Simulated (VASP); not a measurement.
# Ge2Sb2Te5 (P-3m1) in VASP: a series of runs

Runs on Ge2Sb2Te5. Level: LDA. Tasks: single point.

All numbers are computed with VASP 6.6.1; they aren't measurements. Logs are shortened: lines on timing, memory, paths and dates and some standing lists are left out, and cuts for length are marked.

**1. The cell of the first run**

Symmetry: P-3m1, No. 164, trigonal system. Conventional cell: a = 4.175 Å, b = 4.175 Å, c = 16.913 Å, α = 90.00°, β = 90.00°, γ = 120.00°. Ge (site symmetry 3m) has 6 Te at 2.79 to 3.14 Å within 3.7 Å. Within 3.9 Å of Sb (site symmetry 3m) lie 6 Te at 2.96 to 3.14 Å. Within 4.2 Å of Te (site symmetry -3m) lie 6 Sb at 3.14 Å and 6 Te at 4.18 Å. Te (site symmetry 3m) has 3 Sb at 2.96 Å and 3 Ge at 3.14 Å within 3.9 Å. Te (site symmetry 3m) has 3 Ge at 2.79 Å and 3 Te at 3.58 Å within 3.7 Å.

**2. Single point, LDA**

Input file INCAR:

```
SYSTEM = Ge2Sb2Te5
  PREC = Accurate
  ENCUT = 500
  EDIFF = 1E-6
  ISMEAR = 0
  SIGMA = 0.05
  LREAL = .False.
  LASPH = .True.
  NELM = 120
  ALGO = Normal
  ISIF = 2
  LWAVE = .False.
  LCHARG = .False.
  NBANDS = 44
  GGA_COMPAT = .False.
```

Input file KPOINTS:

```
regular mesh
0
Gamma
  10 10 2
  0 0 0
```

Input file POSCAR:

```
Ge2Sb2Te5
1.0
    4.1753014584      0.0000000000      0.0000000000
   -2.0876507292      3.6159171315      0.0000000000
    0.0000000000      0.0000000000     16.9127693778
Ge Sb Te
2 2 5
Direct
    0.0000000000      0.0000000000      0.3389641276
    0.0000000000      0.0000000000      0.6610358724
    0.3333333333      0.6666666667      0.1185476920
    0.6666666667      0.3333333333      0.8814523080
    0.0000000000      0.0000000000      0.0000000000
    0.3333333333      0.6666666667      0.7797139390
    0.6666666667      0.3333333333      0.2202860610
    0.3333333333      0.6666666667      0.4219135989
    0.6666666667      0.3333333333      0.5780864011
```

Potentials or basis: VASP PAW LDA potentials, release 64 (Ge_d, Sb, Te).

Command:

```sh
cat potpaw_LDA.64/Ge_d/POTCAR potpaw_LDA.64/Sb/POTCAR potpaw_LDA.64/Te/POTCAR > POTCAR
mpirun -np 1 vasp_std > vasp.out
```

OUTCAR:

```text
SYSTEM = Ge2Sb2Te5
   PREC = Accurate
   ENCUT = 500
   EDIFF = 1E-6
   ISMEAR = 0
   LREAL = .False.
   LASPH = .True.
   NELM = 120
   ISIF = 2

 ion  position               nearest neighbor table
   1  0.000  0.000  0.339-   8 2.79   8 2.79   8 2.79   7 3.14   7 3.14   7 3.14
   2  0.000  0.000  0.661-   9 2.79   9 2.79   9 2.79   6 3.14   6 3.14   6 3.14
   3  0.333  0.667  0.119-   7 2.96   7 2.96   7 2.96   5 3.14   5 3.14   5 3.14
   4  0.667  0.333  0.881-   6 2.96   6 2.96   6 2.96   5 3.14   5 3.14   5 3.14
   5  0.000  0.000  0.000-   3 3.14   4 3.14   4 3.14   3 3.14   4 3.14   3 3.14
   6  0.333  0.667  0.780-   4 2.96   4 2.96   4 2.96   2 3.14   2 3.14   2 3.14
   7  0.667  0.333  0.220-   3 2.96   3 2.96   3 2.96   1 3.14   1 3.14   1 3.14
   8  0.333  0.667  0.422-   1 2.79   1 2.79   1 2.79   9 3.58   9 3.58   9 3.58
   9  0.667  0.333  0.578-   2 2.79   2 2.79   2 2.79   8 3.58   8 3.58   8 3.58

  LATTYP: Found a hexagonal cell.
 ALAT       =     4.1753014584
 C/A-ratio  =     4.0506702441

  Lattice vectors:

 A1 = (   4.1753014584,   0.0000000000,   0.0000000000)
 A2 = (  -2.0876507292,   3.6159171315,   0.0000000000)
 A3 = (   0.0000000000,   0.0000000000,  16.9127693778)

Analysis of symmetry for initial positions (statically):
=====================================================================
 Subroutine PRICEL returns:
 Original cell was already a primitive cell.

 Routine SETGRP: Setting up the symmetry group for a
 hexagonal supercell.

 Subroutine GETGRP returns: Found 12 space group operations
 (whereof 12 operations were pure point group operations)
 out of a pool of 24 trial point group operations.

The static configuration has the point symmetry D_3d.

Analysis of symmetry for dynamics (positions and initial velocities):
=====================================================================
 Subroutine PRICEL returns:
 Original cell was already a primitive cell.

 Routine SETGRP: Setting up the symmetry group for a
 hexagonal supercell.

 Subroutine GETGRP returns: Found 12 space group operations
 (whereof 12 operations were pure point group operations)
 out of a pool of 24 trial point group operations.

The dynamic configuration has the point symmetry D_3d.

 Subroutine INISYM returns: Found 12 space group operations
 (whereof 12 operations are pure point group operations),
 and found     1 'primitive' translations

----------------------------------------------------------------------------------------

                                     Primitive cell

[... 114 lines left out ...]
   PSTRESS=    0.0 pullay stress
   NELECT =      68.0000    total number of electrons
   NUPDOWN=      -1.0000    fix difference up-down
   EMIN   =  10.00;   EMAX   =-10.00  energy-range for DOS
   EFERMI =   0.00;   METHOD = LEGACY
   ISMEAR =     0;   SIGMA  =   0.05  broadening in eV -4-tet -1-fermi 0-gaus
   EFERMI_NEDOS =   21; number of points for ismear=-14 and -15
   IALGO  =     38    algorithm
   IMIX   =      4    mixing-type and parameters
     AMIX     =   0.40;   BMIX     =  1.00
     AMIX_MAG =   1.60;   BMIX_MAG =  1.00
  volume/ion in A,a.u.               =      28.37       191.46
  Fermi-wavevector in a.u.,A,eV,Ry     =   1.053265  1.990381 15.093843  1.109366
  Thomas-Fermi vector in A             =   2.188379
   LORBIT       =      0    0 simple, 1 ext, 2 COOP (PROOUT), +10 PAW based schemes
   GGA     = CA    functional components
   LHFCALC =     F    Hartree Fock is set to
   AEXX    =    0.0000 exact exchange contribution
   IVDW    =     0    specifies the selected vdW correction
   LEPSILON=     F    determine dielectric tensor
   LRPA    =     F    only Hartree local field effects (RPA)
 non-spin polarized calculation
 Gauss-broadening in eV      SIGMA  =   0.05
  energy-cutoff  :      500.00
  volume of cell :      255.34
 maximum number of plane-waves:      6528
   NGX = 15   NGY = 15   NGZ = 61

 number of electron      68.0000020 magnetization

 Free energy of the ion-electron system (eV)
  ---------------------------------------------------
  ext. energy  EPLUGINS =         0.00000000
  ---------------------------------------------------
  free energy    TOTEN  =       -39.78643933 eV

  energy without entropy =      -39.78506484  energy(sigma->0) =      -39.78575208

 E-fermi :   6.9698     XC(G=0):  -9.9415

 val. band max:        6.9381213414   @ k =   0.1000  -0.0000   0.0000
 cond. band min:       6.9865888009   @ k =   0.5000  -0.0000   0.5000
 fundamental gap:      0.0484674595
 Fermi energy:         6.9698415766

 k-point     1 :       0.0000    0.0000    0.0000
  band No.  band energies     occupation
      1     -17.9742      2.00000
      2     -17.9742      2.00000
      3     -17.9742      2.00000
      4     -17.9742      2.00000
      5     -17.9600      2.00000
      6     -17.9600      2.00000
[... 1117 lines left out ...]
     43      10.4949      0.00000
     44      10.6282      0.00000

 [... further k-points ...]

------------------------ aborting loop because EDIFF is reached ----------------------------------------

  FORCE on cell =-STRESS in cart. coord.  units (eV):
  Direction    XX          YY          ZZ          XY          YZ          ZX
  --------------------------------------------------------------------------------------
  -------------------------------------------------------------------------------------
  Total        0.4378054      0.4378054      0.4485409     -0.0000000      0.0000000      0.0000000
  in kB        2.7470757      2.7470757      2.8144374     -0.0000000      0.0000000      0.0000000
  external PRESSURE =       2.7695296 kB  Pullay stress =       0.0000000 kB

 VOLUME and BASIS-vectors are now :
 -----------------------------------------------------------------------------
  energy-cutoff  :      500.00
  volume of cell :      255.34
      direct lattice vectors                 reciprocal lattice vectors
     4.175301458  0.000000000  0.000000000     0.239503665  0.138277505  0.000000000
    -2.087650729  3.615917131  0.000000000     0.000000000  0.276555010  0.000000000
     0.000000000  0.000000000 16.912769378     0.000000000  0.000000000  0.059126922

 POSITION                                       TOTAL-FORCE (eV/Angst)
 -----------------------------------------------------------------------------------
      0.00000      0.00000      5.73282        -0.000000      0.000000     -0.012734
      0.00000      0.00000     11.17995        -0.000000      0.000000      0.012734
     -0.00000      2.41061      2.00497        -0.000000      0.000000     -0.214165
      2.08765      1.20531     14.90780         0.000000     -0.000000      0.214165
      0.00000      0.00000      0.00000        -0.000000      0.000000      0.000000
     -0.00000      2.41061     13.18712        -0.000000     -0.000000     -0.146852
      2.08765      1.20531      3.72565        -0.000000     -0.000000      0.146852
     -0.00000      2.41061      7.13573         0.000000      0.000000      0.022513
      2.08765      1.20531      9.77704         0.000000     -0.000000     -0.022513
 -----------------------------------------------------------------------------------
    total drift:                                0.000000     -0.000000      0.000000

  FREE ENERGIE OF THE ION-ELECTRON SYSTEM (eV)
  ---------------------------------------------------
  free  energy   TOTEN  =       -39.7864393262 eV

  energy  without entropy=      -39.7850648425  energy(sigma->0) =      -39.78575208
```

stdout:

```text
POSCAR found type information on POSCAR GeSbTe
 POSCAR found :  3 types and       9 ions
 scaLAPACK will be used
 LDA part: xc-table for (Slater(with rela. corr.)+CA(PZ))
 , standard interpolation
 POSCAR, INCAR and KPOINTS ok, starting setup
 FFT: planning ... GRIDC
 FFT: planning ... GRID_SOFT
 FFT: planning ... GRID
 WAVECAR not read
 entering main loop
```

Run time: 6.9 min. Hardware: 1 thread of Oxide Virtual Turin-like, shared host; peak memory 0.39 GiB.

Results:

| Quantity | Value |
| --- | --- |
| Free energy | -39.7864 eV |
| Pressure | 0.3 GPa |
| Largest force | 0.214 eV/Å |
| Band gap on the k mesh | 0.05 eV (least direct gap 0.10 eV) |

Forces in eV/Å, atoms in the order of the input:
```
Ge   0.000  0.000 -0.013
Ge   0.000  0.000  0.013
Sb   0.000  0.000 -0.214
Sb   0.000  0.000  0.214
Te   0.000  0.000  0.000
Te   0.000  0.000 -0.147
Te   0.000  0.000  0.147
Te   0.000  0.000  0.023
Te   0.000  0.000 -0.023
```

Levels at points of the mesh, in eV from the valence-band top:
```
           k point  band 32  band 33  band 34  band 35  band 36  band 37
(0.00, 0.00, 0.00)    -1.23    -0.94    -0.03     0.07     0.07     0.67
(0.50, 0.00, 0.00)    -1.84    -1.14    -1.03     0.29     0.69     0.71
(0.00, 0.00, 0.50)    -1.49    -0.86    -0.04     0.14     0.14     0.69
(0.50, 0.00, 0.50)    -2.02    -1.63    -0.38     0.05     0.47     1.15
```

Caveat: spin-orbit coupling is left out, which moves the levels of the heavy elements. A k mesh can miss the band edges.

**3. Single point, LDA**

Input file INCAR:

```
PREC = Accurate
ENCUT = 500
EDIFF = 1E-6
ISMEAR = 0
SIGMA = 0.05
LREAL = False
LASPH = True
NELM = 120
ALGO = Normal
ISIF = 2
LWAVE = False
LCHARG = False
NBANDS = 44
GGA_COMPAT = False
```

Input file KPOINTS:

```
regular mesh
0
Gamma
  10 10 2
```

Input file POSCAR:

```
Ge2Sb2Te5
1.0
    4.1753014584      0.0000000000      0.0000000000
   -2.0876507292      3.6159171315      0.0000000000
    0.0000000000      0.0000000000     16.9127693778
Ge Sb Te
2 2 5
Direct
    0.0000000000      0.0000000000      0.3389641276
    0.0000000000      0.0000000000      0.6610358724
    0.3333333333      0.6666666667      0.1173651535
    0.6666666667      0.3333333333      0.8826348465
    0.0000000000      0.0000000000      0.0000000000
    0.3333333333      0.6666666667      0.7808964774
    0.6666666667      0.3333333333      0.2191035226
    0.3333333333      0.6666666667      0.4219135989
    0.6666666667      0.3333333333      0.5780864011
```

Potentials or basis: VASP PAW LDA potentials, release 64 (Ge_d, Sb, Te).

Command:

```sh
cat potpaw_LDA.64/Ge_d/POTCAR potpaw_LDA.64/Sb/POTCAR potpaw_LDA.64/Te/POTCAR > POTCAR
mpirun -np 1 vasp_std > vasp.out
```

Wall time 9.1 min (1 thread of Oxide Virtual Turin-like, shared host); peak memory 0.39 GiB.

It converged, with:

| Quantity | Value |
| --- | --- |
| Free energy | -39.7870 eV |
| Pressure | 0.4 GPa |
| Largest force | 0.173 eV/Å |
| Band gap on the k mesh | 0.06 eV (least direct gap 0.10 eV) |

Forces on the atoms (eV/Å):
```
Ge   0.000  0.000 -0.036
Ge   0.000  0.000  0.036
Sb   0.000  0.000 -0.132
Sb   0.000  0.000  0.132
Te   0.000  0.000  0.000
Te   0.000  0.000 -0.173
Te   0.000  0.000  0.173
Te   0.000  0.000  0.017
Te   0.000  0.000 -0.017
```

Levels at points of the mesh, in eV from the valence-band top:
```tsv
k point	band 30	band 31	band 32	band 33	band 34	band 35	band 36	band 37	band 38	band 39
(0.00, 0.00, 0.00)	-1.41	-1.41	-1.23	-0.95	-0.04	0.07	0.07	0.68	1.04	1.04
(0.50, 0.00, 0.00)	-2.37	-1.97	-1.86	-1.14	-1.03	0.31	0.69	0.71	1.53	1.70
(0.00, 0.00, 0.50)	-1.55	-1.49	-1.49	-0.87	-0.05	0.13	0.13	0.70	0.88	0.88
(0.50, 0.00, 0.50)	-2.60	-2.29	-2.01	-1.65	-0.37	0.06	0.47	1.15	1.69	1.91
```

Caveat: spin-orbit coupling is left out, which moves the levels of the heavy elements. A k mesh can miss the band edges.
